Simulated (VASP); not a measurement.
The system is Si3Os.

```xyz
4
Lattice="0.0000 3.2114 3.2114 3.2114 0.0000 3.2114 3.2114 3.2114 0.0000" Properties=species:S:1:pos:R:3 pbc="T T T"
Si    3.2114    3.2114    3.2114
Si    1.6057    1.6057    1.6057
Si    4.8172    4.8172    4.8172
Os    0.0000    0.0000    0.0000
```

* Program: VASP 6.6.1
* Task: relaxation of cell and atoms
* Functional: PBE
* Potentials or basis: VASP PAW PBE potentials, release 64 (Si, Os)
* Cutoff: 600 eV
* k mesh: 6 × 6 × 6
* Occupations: gaussian, width 0.1 eV
* Spin: no spin polarisation

At the start: pressure -21.9 GPa; volume 16.56 Å³/atom.

Task: How do energy, volume and symmetry change on relaxing?

Result: Over 4 steps the energy falls by 243.2 meV/atom and the volume is 13.66 Å³/atom (-17.5 %); space group Fm-3m (No. 225, to 0.1 Å) before and after.

The path:
| step | energy change (eV) | largest force (eV/Å) | pressure (GPa) | volume (Å³) |
| --- | --- | --- | --- | --- |
| 1 | 0.0000 | 0.0000 | -21.87 | 66.24 |
| 2 | -0.1269 | 0.0000 | 40.03 | 46.85 |
| 3 | -0.9722 | 0.0000 | -0.76 | 54.86 |
| 4 | -0.9727 | 0.0000 | -0.05 | 54.65 |

Final structure:
```
Si Os
1.0
     0.00000    3.01197    3.01197
     3.01197    0.00000    3.01197
     3.01197    3.01197    0.00000
Si Os
3 1
Direct
  0.50000 0.50000 0.50000
  0.25000 0.25000 0.25000
  0.75000 0.75000 0.75000
  0.00000 0.00000 0.00000
```

Caveat: the volume moved by over 15 % at a fixed basis, so the end points are rough.

The PBE cell relaxation behind this (4 atoms in its input) needed 89 s (wall time) on one MPI rank of Intel Xeon 8481C. Launch command: `mpirun -np 1 vasp_std > vasp.out`. The host was shared, so the time is rough.
